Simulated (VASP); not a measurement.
Si2WC3, 6 atoms in the cell. It takes space group P4/mmm (No. 123, tetragonal). The conventional cell has a = 2.929 Å, b = 2.929 Å, c = 7.560 Å, α = 90.00°, β = 90.00°, γ = 90.00°. Within 3.1 Å of Si (site symmetry 4mm) lie 5 Si at 2.37 to 2.93 Å and 8 C at 2.39 to 2.76 Å and 1 W at 2.60 Å. W (site symmetry 4/mmm) has 8 C at 2.21 Å and 2 Si at 2.60 Å and 4 W at 2.93 Å within 3.0 Å. C (site symmetry 4mm) has 1 C at 1.54 Å within 2.1 Å. C (site symmetry 4/mmm) has 8 Si at 2.39 Å and 6 C at 2.93 to 3.01 Å within 3.2 Å. The cell was generated, and may not be a known phase.

```yaml
Program: VASP 6.6.1
Task: single point
Functional: PBE
Potentials_or_basis: VASP PAW PBE potentials, release 64 (Si, W_sv, C_h)
Cutoff: 1300 eV
k_mesh: 5 × 5 × 2
Occupations: gaussian, width 0.2 eV
Spin: no spin polarisation
Dipole_correction: no
Further_INCAR_settings: ALGO = Normal; EDIFF = 1e-06; NBANDS = 26
```

Potentials or basis: VASP PAW PBE potentials, release 64 (Si, W_sv, C_h).

Command:

```sh
$ cat potpaw_PBE.64/Si/POTCAR potpaw_PBE.64/W_sv/POTCAR potpaw_PBE.64/C_h/POTCAR > POTCAR
$ mpirun -np 1 vasp_std > vasp.out
```

Hardware: 1 thread of AMD EPYC 7R43 64-Core Processor (Zen 3) (shared host).

**Question.** Estimate the wall time of this run.

**Answer.** Run time: 2.4 min on 1 thread of AMD EPYC 7R43 64-Core Processor (Zen 3), with other jobs on the host, peak memory 0.32 GiB. Counts: scf iterations 16, k points 12.
